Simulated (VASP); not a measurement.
# ZrS in VASP: further runs, part 2 of 2

VASP 6.6.1.

**3. Single point, PBE**

INCAR

```
  ALGO = Normal
  EDIFF = 1E-6
  ENCUT = 400
  GGA = PE
  GGA_COMPAT = False
  ISIF = 2
  ISMEAR = -1
  ISYM = 0
  LASPH = True
  LCHARG = False
  LREAL = False
  LWAVE = False
  NBANDS = 116
  NELM = 120
  PREC = Accurate
  SIGMA = 0.1896
```

KPOINTS

```
Automatic mesh
0
Gamma
  1 1 1
  0.25 0.25 0.25
```

POSCAR

```
ZrS
1.0
    7.6930880000     -0.0850630000     -0.3074120000
   -0.0850630000      7.6197310000      0.0703990000
   -0.3074120000      0.0703990000      7.2556670000
Zr S
11 11
Direct
    0.8095540983      0.2174869670      0.6567694989
    0.1586159898      0.7328035182      0.4026430408
    0.5149544379      0.8621201500      0.5681179659
    0.1333180401      0.8401070359      0.8229066839
    0.7006425624      0.0408580313      0.1141997789
    1.0196019989      0.3356075670      0.2908283212
    0.5057580807      0.6710261914      1.0753025918
    0.2091567602      0.3926473733     -0.0903686297
    0.6773135747      0.5743479302      0.4854272944
    0.8676778642      0.5033467580      0.8988392768
    0.3919669859      0.2267486602      0.6117997802
   -0.0176070285      0.5211289318      0.6213869011
    0.3322695943      0.4201023247      0.2344087562
    0.3692176725      0.5740485289      0.6308952024
    0.8513208905      0.7989175563      0.3077179893
    0.4045591055     -0.0317267196      0.8749709507
    0.5993899403      0.3492258343      0.9123565774
    0.7781253533      0.8610919223      0.7873529837
    0.0175426019      1.1140392193      0.0556265274
    0.5930618286      0.2102316904      0.4020041468
    0.3783292877      0.9293530902      0.2799368321
    0.0323328952      1.0334017370      0.4933462452
```

Potentials or basis: VASP PAW PBE potentials, release 64 (Zr_sv, S).

The run is started by

```
cat potpaw_PBE.64/Zr_sv/POTCAR potpaw_PBE.64/S/POTCAR > POTCAR
mpirun -np 1 vasp_std > vasp.out
```

OUTCAR:

```text
EDIFF = 1E-6
   ENCUT = 400
   GGA = PE
   ISIF = 2
   ISMEAR = -1
   ISYM = 0
   LASPH = True
   LREAL = False
   NELM = 120
   PREC = Accurate

 ion  position               nearest neighbor table
   1  0.810  0.217  0.657-  20 2.39  22 2.61  12 2.66  17 2.78  10 2.83  18 2.87   9 3.13  11 3.21
                            19 3.28   6 3.32   3 3.53   8 3.69   5 3.71
   2  0.159  0.733  0.403-  21 2.45  15 2.47  14 2.53  22 2.63  12 2.67   3 3.05  13 3.08   4 3.20
                             6 3.28   7 3.76
   3  0.515  0.862  0.568-  21 2.32  18 2.47  14 2.49  16 2.60   9 2.65  20 2.96  11 2.99   2 3.05
                             1 3.53   4 3.60   7 3.88
   4  0.133  0.840  0.823-  16 2.29  18 2.73  22 2.85  19 2.91  12 3.02  14 3.17   2 3.20  10 3.31
                             8 3.51   7 3.53   3 3.60  11 3.88
   5  0.701  0.041  0.114-  15 2.54  19 2.56  20 2.68  16 2.80  17 2.84  18 2.87  21 2.95   7 3.17
                             6 3.47   1 3.71
   6  0.020  0.336  0.291-  19 2.42  13 2.54  22 2.71  12 2.85  10 3.24   8 3.25   2 3.28   1 3.32
                             5 3.47   9 3.63  11 3.64
   7  0.506  0.671  0.075-  13 2.61  21 2.74  16 2.76  17 2.88   5 3.17  15 3.18   9 3.24   8 3.25
                            10 3.44   4 3.53   2 3.76   3 3.88
   8  0.209  0.393  0.910-  13 2.48  10 2.77  14 2.78  12 2.79  19 2.80  11 2.99  17 3.03   6 3.25
                             7 3.25   4 3.51   1 3.69
   9  0.677  0.574  0.485-  12 2.51  15 2.55   3 2.65  14 2.68  20 2.90   1 3.13  18 3.16   7 3.24
                            10 3.27  13 3.30  11 3.56   6 3.63
  10  0.868  0.503  0.899-  12 2.27  17 2.36   8 2.77   1 2.83  18 2.91   6 3.24   9 3.27   4 3.31
                             7 3.44
  11  0.392  0.227  0.612-  20 2.27  14 2.66  16 2.72  17 2.76   3 2.99   8 2.99  13 3.09  22 3.17
                             1 3.21  21 3.33   9 3.56   6 3.64   4 3.88
  12  0.982  0.521  0.621-  10 2.27   9 2.51   1 2.66   2 2.67   8 2.79   6 2.85   4 3.02
  13  0.332  0.420  0.234-   8 2.48   6 2.54   7 2.61  20 2.78   2 3.08  11 3.09   9 3.30
  14  0.369  0.574  0.631-   3 2.49   2 2.53  11 2.66   9 2.68   8 2.78   4 3.17
  15  0.851  0.799  0.308-   2 2.47   5 2.54   9 2.55  22 2.57   7 3.18
  16  0.405  0.968  0.875-   4 2.29   3 2.60  11 2.72   7 2.76   5 2.80
  17  0.599  0.349  0.912-  10 2.36  11 2.76   1 2.78   5 2.84   7 2.88   8 3.03
  18  0.778  0.861  0.787-   3 2.47   4 2.73   1 2.87   5 2.87  10 2.91   9 3.16
[... 150 lines left out ...]
  energy-cutoff  :      400.00
  volume of cell :      424.51
 maximum number of plane-waves:      7685
 NGX is ok and might be reduce to    50
   NGX = 25   NGY = 25   NGZ = 23

 number of electron     198.0000004 magnetization

 Free energy of the ion-electron system (eV)
  ---------------------------------------------------
  ext. energy  EPLUGINS =         0.00000000
  ---------------------------------------------------
  free energy    TOTEN  =      -157.51712570 eV

  energy without entropy =     -155.58138078  energy(sigma->0) =     -156.54925324

 E-fermi :   9.1171     XC(G=0): -10.9264

 val. band max:        9.0715247276   @ k =   0.2500   0.2500   0.2500
 cond. band min:       9.1567020110   @ k =   0.2500   0.2500   0.2500
 fundamental gap:      0.0851772834
 Fermi energy:         9.1170580520

 k-point     1 :       0.2500    0.2500    0.2500
  band No.  band energies     occupation
      1     -40.6253      2.00000
      2     -40.4434      2.00000
      3     -40.3653      2.00000
      4     -40.2524      2.00000
      5     -40.1765      2.00000
      6     -40.0531      2.00000
[... 103 lines left out ...]
    110      10.3778      0.00259
    111      10.4944      0.00140
 [bands above 111 left out]

------------------------ aborting loop because EDIFF is reached ----------------------------------------

  FORCE on cell =-STRESS in cart. coord.  units (eV):
  Direction    XX          YY          ZZ          XY          YZ          ZX
  --------------------------------------------------------------------------------------
  -------------------------------------------------------------------------------------
  Total       26.3212209      6.1930295     17.3336526      3.8121257      4.5076901      4.4375254
  in kB       99.3399105     23.3733457     65.4195906     14.3874871     17.0126429     16.7478316
  external PRESSURE =      62.7109489 kB  Pullay stress =       0.0000000 kB

 VOLUME and BASIS-vectors are now :
 -----------------------------------------------------------------------------
  energy-cutoff  :      400.00
  volume of cell :      424.51
      direct lattice vectors                 reciprocal lattice vectors
     7.693088000 -0.085063000 -0.307412000     0.130222252  0.001402889  0.005503715
    -0.085063000  7.619731000  0.070399000     0.001402889  0.131265108 -0.001214177
    -0.307412000  0.070399000  7.255667000     0.005503715 -0.001214177  0.138068269

 POSITION                                       TOTAL-FORCE (eV/Angst)
 -----------------------------------------------------------------------------------
      6.00757      1.63457      4.53175         1.143334     -1.871193      1.364005
      1.03413      5.59862      2.92427        -0.321994     -1.235817     -1.146262
      3.71361      6.56532      4.02446         0.375318      2.619422      0.990193
      0.70119      6.44798      5.98890        -2.474341     -0.789949     -1.228979
      5.35152      0.25977      0.61609        -1.169618      0.863043     -0.330927
      0.03285      2.57605      2.12775         0.166014      0.475197      1.654208
[... 14 lines left out ...]
      2.74541      7.06895      1.98025        -0.243910      0.500129     -2.534327
      0.09424      0.28649      3.57197         1.680048      1.370275      1.303592
 -----------------------------------------------------------------------------------
    total drift:                                0.000160     -0.000020      0.000879

  FREE ENERGIE OF THE ION-ELECTRON SYSTEM (eV)
  ---------------------------------------------------
  free  energy   TOTEN  =      -157.5171257037 eV

  energy  without entropy=     -155.5813807756  energy(sigma->0) =     -156.54925324
```

stdout:

```text
POSCAR found type information on POSCAR ZrS
 POSCAR found :  2 types and      22 ions
 scaLAPACK will be used
 -----------------------------------------------------------------------------
|                                                                             |
|                                                                             |
|     You have a (more or less) 'large supercell' and for larger cells it     |
|     might be more efficient to use real-space projection operators.         |
|     Therefore, try LREAL= Auto in the INCAR file.                           |
|     Mind: For very accurate calculation, you might also keep the            |
|     reciprocal projection scheme (i.e. LREAL=.FALSE.).                      |
|                                                                             |
 -----------------------------------------------------------------------------

 LDA part: xc-table for (Slater+PW92), standard interpolation
 POSCAR, INCAR and KPOINTS ok, starting setup
 FFT: planning ... GRIDC
 FFT: planning ... GRID_SOFT
 FFT: planning ... GRID
 WAVECAR not read
 entering main loop
```

Run time: 85 s. Hardware: 1 thread of Intel Xeon 8481C, shared host; peak memory 0.33 GiB.

Results:

```yaml
Free_energy: -157.5171 eV
Pressure: 6.3 GPa
Largest_force: 5.434 eV/Å
```

Forces on the atoms (eV/Å):
```
Zr   1.143 -1.871  1.364
Zr  -0.322 -1.236 -1.146
Zr   0.375  2.619  0.990
Zr  -2.474 -0.790 -1.229
Zr  -1.170  0.863 -0.331
Zr   0.166  0.475  1.654
Zr   0.026  0.279 -0.171
Zr   0.468 -0.122  0.066
Zr   0.168 -3.035 -0.486
Zr  -1.351  2.788  4.464
Zr  -2.424  0.220  1.340
S    1.986 -0.338 -2.845
S   -0.796  1.324  0.615
S    0.284 -0.566  0.996
S   -2.308 -0.859 -1.585
S    2.034  0.936  0.770
S   -1.708 -1.661 -0.130
S    1.125 -0.711  1.337
S    0.226  0.057 -1.941
S    3.114 -0.245 -2.501
S   -0.244  0.500 -2.534
S    1.680  1.370  1.304
```

Levels at points of the mesh, in eV from the Fermi level:
| k point | band 95 | band 96 | band 97 | band 98 | band 99 | band 100 | band 101 | band 102 | band 103 | band 104 |
| --- | --- | --- | --- | --- | --- | --- | --- | --- | --- | --- |
| (0.25, 0.25, 0.25) | -0.52 | -0.43 | -0.31 | -0.20 | -0.05 | 0.04 | 0.16 | 0.33 | 0.44 | 0.58 |

Caveat: the k points lie up to 0.87 Å⁻¹ apart, too coarse for converged energies, forces and pressures; the atoms stand as in a frame of molecular dynamics.

**4. Single point, PBE**

INCAR

```
PREC = Accurate
ENCUT = 400
EDIFF = 1E-6
ISMEAR = -1
SIGMA = 0.1896
LREAL = F
LASPH = T
NELM = 120
ALGO = Normal
ISIF = 2
LWAVE = F
LCHARG = T
GGA = PE
LELF = T
LVHAR = T
ISYM = 0
NBANDS = 116
GGA_COMPAT = F
```

KPOINTS is that of step 3.

POSCAR

```
ZrS
1.0
    7.6930880000     -0.0850630000     -0.3074120000
   -0.0850630000      7.6197310000      0.0703990000
   -0.3074120000      0.0703990000      7.2556670000
Zr S
11 11
Direct
    0.8050151617      0.1639966625      0.7328875650
    0.1520124159      0.7285013815      0.3956884559
    0.5816771474      0.9286862425      0.4694079748
    0.1094482394      0.8737749162      0.8468895860
    0.6538916591      0.0292093492      0.0688731765
    1.0586785554      0.3331437323      0.3663652847
    0.4150000905      0.6636678882      1.0479605048
    0.1766736953      0.3606147403     -0.0539201018
    0.6567126177      0.5376120871      0.5347158278
    0.8511841417      0.5514835181      0.9936393623
    0.3727656800      0.1903043009      0.6769980500
   -0.0711283636      0.4319758959      0.6704425129
    0.4186083494      0.4006446338      0.3228560859
    0.3100185313      0.5600274754      0.6876999789
    0.8246319460      0.7790642602      0.3129955400
    0.4471293933     -0.1271830086      0.7595062587
    0.5825826871      0.3421761449      0.9631678315
    0.8139856071      0.7963334877      0.7389607134
   -0.0218205513      1.0963715876      0.0409708215
    0.7493129623      0.2377699245      0.3555298267
    0.3332666492      0.9200397369      0.1749649329
    0.0865480777      1.0455668415      0.5318820527
```

Potentials or basis: VASP PAW PBE potentials, release 64 (Zr_sv, S).

The run is started by

```
cat potpaw_PBE.64/Zr_sv/POTCAR potpaw_PBE.64/S/POTCAR > POTCAR
mpirun -np 1 vasp_std > vasp.out
```

OUTCAR:

```text
PREC = Accurate
   ENCUT = 400
   EDIFF = 1E-6
   ISMEAR = -1
   LREAL = F
   LASPH = T
   NELM = 120
   ISIF = 2
   GGA = PE
   ISYM = 0

 ion  position               nearest neighbor table
   1  0.805  0.164  0.733-  12 2.29  19 2.56  20 2.79  18 2.80  17 2.87  22 2.88   5 2.95   3 3.05
                             4 3.30  11 3.33   9 3.35   8 3.46  10 3.53   6 3.63
   2  0.152  0.729  0.396-  15 2.58  21 2.61  14 2.68  22 2.70   6 3.09  13 3.35   7 3.41   4 3.52
                             3 3.62  10 3.82
   3  0.582  0.929  0.469-  16 2.45  15 2.57  18 2.73  21 2.75  20 2.80   1 3.05   9 3.07  11 3.08
                             5 3.09   2 3.62   7 3.82
   4  0.109  0.874  0.847-  18 2.41  19 2.51  22 2.61  16 2.73  21 2.85   7 3.12  14 3.16   1 3.30
                            10 3.34  11 3.40   2 3.52   8 3.81
   5  0.654  0.029  0.069-  17 2.55  19 2.56  20 2.69  21 2.75  15 2.85  16 2.90   1 2.95   3 3.09
                             7 3.30  18 3.34  11 3.64
   6  0.059  0.333  0.366-  20 2.47  22 2.48  12 2.63  13 2.85  19 3.02   2 3.09   8 3.26  11 3.35
                            10 3.45   1 3.63   9 3.80
   7  0.415  0.664  0.048-  21 2.30  16 2.63  14 2.80  13 2.80  17 2.89   8 2.98   4 3.12   5 3.30
                             2 3.41  10 3.54   3 3.82
   8  0.177  0.361  0.946-  19 2.62  14 2.65  12 2.71  11 2.91  10 2.97   7 2.98  17 3.12  13 3.20
                             6 3.26   1 3.46   4 3.81
   9  0.657  0.538  0.535-  12 2.39  13 2.52  18 2.70  20 2.79  15 2.79  14 2.98   3 3.07   1 3.35
                            10 3.54  11 3.59   6 3.80
  10  0.851  0.551  0.994-  17 2.58  18 2.61  12 2.65  15 2.95   8 2.97   4 3.34   6 3.45   1 3.53
                             7 3.54   9 3.54   2 3.82
  11  0.373  0.190  0.677-  16 2.55  22 2.60  17 2.78  14 2.87   8 2.91  13 3.05   3 3.08   1 3.33
                             6 3.35   4 3.40   9 3.59   5 3.64
  12  0.929  0.432  0.670-   1 2.29   9 2.39   6 2.63  10 2.65   8 2.71
  13  0.419  0.401  0.323-   9 2.52   7 2.80   6 2.85  11 3.05   8 3.20   2 3.35
  14  0.310  0.560  0.688-  16 2.63   8 2.65   2 2.68   7 2.80  11 2.87   9 2.98   4 3.16
  15  0.825  0.779  0.313-   3 2.57   2 2.58   9 2.79   5 2.85  10 2.95
  16  0.447  0.873  0.760-   3 2.45  11 2.55  14 2.63   7 2.63   4 2.73   5 2.90
  17  0.583  0.342  0.963-   5 2.55  10 2.58  11 2.78   1 2.87   7 2.89   8 3.12
  18  0.814  0.796  0.739-   4 2.41  10 2.61   9 2.70   3 2.73   1 2.80   5 3.34
  19  0.978  0.096  0.041-   4 2.51   1 2.56   5 2.56   8 2.62   6 3.02
  20  0.749  0.238  0.356-   6 2.47   5 2.69   9 2.79   1 2.79   3 2.80
[... 150 lines left out ...]
 maximum number of plane-waves:      7685
 NGX is ok and might be reduce to    50
   NGX = 25   NGY = 25   NGZ = 23

 number of electron     198.0000013 magnetization

 Free energy of the ion-electron system (eV)
  ---------------------------------------------------
  ext. energy  EPLUGINS =         0.00000000
  ---------------------------------------------------
  free energy    TOTEN  =      -160.43157534 eV

  energy without entropy =     -158.57628273  energy(sigma->0) =     -159.50392904

 E-fermi :   9.1336     XC(G=0): -10.9587

 val. band max:        9.0441406103   @ k =   0.2500   0.2500   0.2500
 cond. band min:       9.1698415480   @ k =   0.2500   0.2500   0.2500
 fundamental gap:      0.1257009377
 Fermi energy:         9.1335750881

 k-point     1 :       0.2500    0.2500    0.2500
  band No.  band energies     occupation
      1     -40.4512      2.00000
      2     -40.4342      2.00000
      3     -40.3523      2.00000
      4     -40.2595      2.00000
      5     -40.1919      2.00000
      6     -40.0928      2.00000
[... 103 lines left out ...]
    110      10.4645      0.00179
    111      10.5346      0.00124
 [bands above 111 left out]

------------------------ aborting loop because EDIFF is reached ----------------------------------------

  FORCE on cell =-STRESS in cart. coord.  units (eV):
  Direction    XX          YY          ZZ          XY          YZ          ZX
  --------------------------------------------------------------------------------------
  -------------------------------------------------------------------------------------
  Total       10.0979109     11.6342766     -1.0534776      1.2209301     -0.3080718     -2.9460552
  in kB       38.1109054     43.9093612     -3.9759695      4.6079584     -1.1627055    -11.1188176
  external PRESSURE =      26.0147657 kB  Pullay stress =       0.0000000 kB

 VOLUME and BASIS-vectors are now :
 -----------------------------------------------------------------------------
  energy-cutoff  :      400.00
  volume of cell :      424.51
      direct lattice vectors                 reciprocal lattice vectors
     7.693088000 -0.085063000 -0.307412000     0.130222252  0.001402889  0.005503715
    -0.085063000  7.619731000  0.070399000     0.001402889  0.131265108 -0.001214177
    -0.307412000  0.070399000  7.255667000     0.005503715 -0.001214177  0.138068269

 POSITION                                       TOTAL-FORCE (eV/Angst)
 -----------------------------------------------------------------------------------
      5.95380      1.23273      5.08166        -0.333881     -1.523848     -0.993772
      0.98584      5.56591      2.87554         0.724185      0.081732     -0.495376
      4.25160      7.05991      3.29243         0.043885      0.711017     -0.813894
      0.50733      6.70824      6.17262         1.916747      0.096577      0.389547
      5.00679      0.17179      0.30076        -0.422618     -0.722871      0.349258
      0.31046      2.55927      2.66364         0.671385      0.169139     -0.428407
[... 14 lines left out ...]
      2.43180      6.99442      1.23181        -0.393701      1.978794      1.565641
      0.49844      0.37729      3.83576         0.451346     -0.528630      0.686665
 -----------------------------------------------------------------------------------
    total drift:                               -0.000073      0.000222      0.000341

  FREE ENERGIE OF THE ION-ELECTRON SYSTEM (eV)
  ---------------------------------------------------
  free  energy   TOTEN  =      -160.4315753440 eV

  energy  without entropy=     -158.5762827349  energy(sigma->0) =     -159.50392904
```

OSZICAR:

```text
N       E                     dE             d eps       ncg     rms          rms(c)
DAV:   1     0.172391086365E+04    0.17239E+04   -0.87029E+04   232   0.135E+03
DAV:   2     0.143208426498E+02   -0.17096E+04   -0.16658E+04   268   0.417E+02
DAV:   3    -0.152752089199E+03   -0.16707E+03   -0.16455E+03   336   0.106E+02
[... 11 lines left out ...]
DAV:  15    -0.160431566566E+03    0.18702E-05   -0.23263E-04   296   0.481E-02    0.313E-02
DAV:  16    -0.160431571899E+03   -0.53330E-05   -0.52596E-05   296   0.235E-02    0.132E-02
DAV:  17    -0.160431573370E+03   -0.14709E-05   -0.16777E-05   248   0.126E-02    0.738E-03
DAV:  18    -0.160431574611E+03   -0.12409E-05   -0.66887E-06   176   0.543E-03    0.326E-03
DAV:  19    -0.160431575344E+03   -0.73286E-06   -0.43709E-06   152   0.319E-03
   1 F= -.16043158E+03 E0= -.15950393E+03  d E =-.185529E+01
```

stdout:

```text
POSCAR found type information on POSCAR ZrS
 POSCAR found :  2 types and      22 ions
 scaLAPACK will be used
 -----------------------------------------------------------------------------
|                                                                             |
|                                                                             |
|     You have a (more or less) 'large supercell' and for larger cells it     |
|     might be more efficient to use real-space projection operators.         |
|     Therefore, try LREAL= Auto in the INCAR file.                           |
|     Mind: For very accurate calculation, you might also keep the            |
|     reciprocal projection scheme (i.e. LREAL=.FALSE.).                      |
|                                                                             |
 -----------------------------------------------------------------------------

 LDA part: xc-table for (Slater+PW92), standard interpolation
 POSCAR, INCAR and KPOINTS ok, starting setup
 FFT: planning ... GRIDC
 FFT: planning ... GRID_SOFT
 FFT: planning ... GRID
 WAVECAR not read
 entering main loop
```

Run time: 2.1 min. Hardware: 1 thread of Intel Xeon 8481C, shared host; peak memory 0.33 GiB.

What came out:

```yaml
Free_energy: -160.4316 eV
Pressure: 2.6 GPa
Largest_force: 3.658 eV/Å
```

Forces on the atoms (eV/Å):
```
Zr  -0.334 -1.524 -0.994
Zr   0.724  0.082 -0.495
Zr   0.044  0.711 -0.814
Zr   1.917  0.097  0.390
Zr  -0.423 -0.723  0.349
Zr   0.671  0.169 -0.428
Zr   1.752 -2.643 -1.234
Zr  -0.497  0.155 -0.185
Zr  -0.907  0.310 -0.326
Zr  -0.451  0.824  0.828
Zr   0.411  0.566 -0.504
S    2.930  1.852  1.170
S   -2.979  0.265 -0.216
S   -0.110 -1.076 -0.023
S   -0.490 -1.037 -1.490
S   -0.625  1.483  2.015
S   -0.128 -0.560 -1.445
S   -1.043  0.161  0.081
S    0.243  0.464  0.719
S   -0.762 -1.026  0.350
S   -0.394  1.979  1.566
S    0.451 -0.529  0.687
```

Caveat: the k points lie up to 0.87 Å⁻¹ apart, too coarse for converged energies, forces and pressures; the atoms stand as in a frame of molecular dynamics.

**5. The runs side by side**

```tsv
cell	smearing	pressure (GPa)	largest force (eV/Å)
as given, atomic positions A	fermi-dirac 0.1362 eV	2.5	3.48
as given, atomic positions B	fermi-dirac 0.1896 eV	6.3	5.43
as given, atomic positions C	fermi-dirac 0.1896 eV	2.6	3.66
```

Alike in all rows: task single point; level PBE; potentials or basis VASP PAW PBE potentials, release 64 (Zr_sv, S); no spin polarisation; k mesh 1 × 1 × 1, shifted; cutoff (eV) 400.

Caveats: all runs use coarse meshes; the atoms stand as in a frame of molecular dynamics.

Total energies depend on the potentials used, so only differences within one code and one set of settings carry meaning.
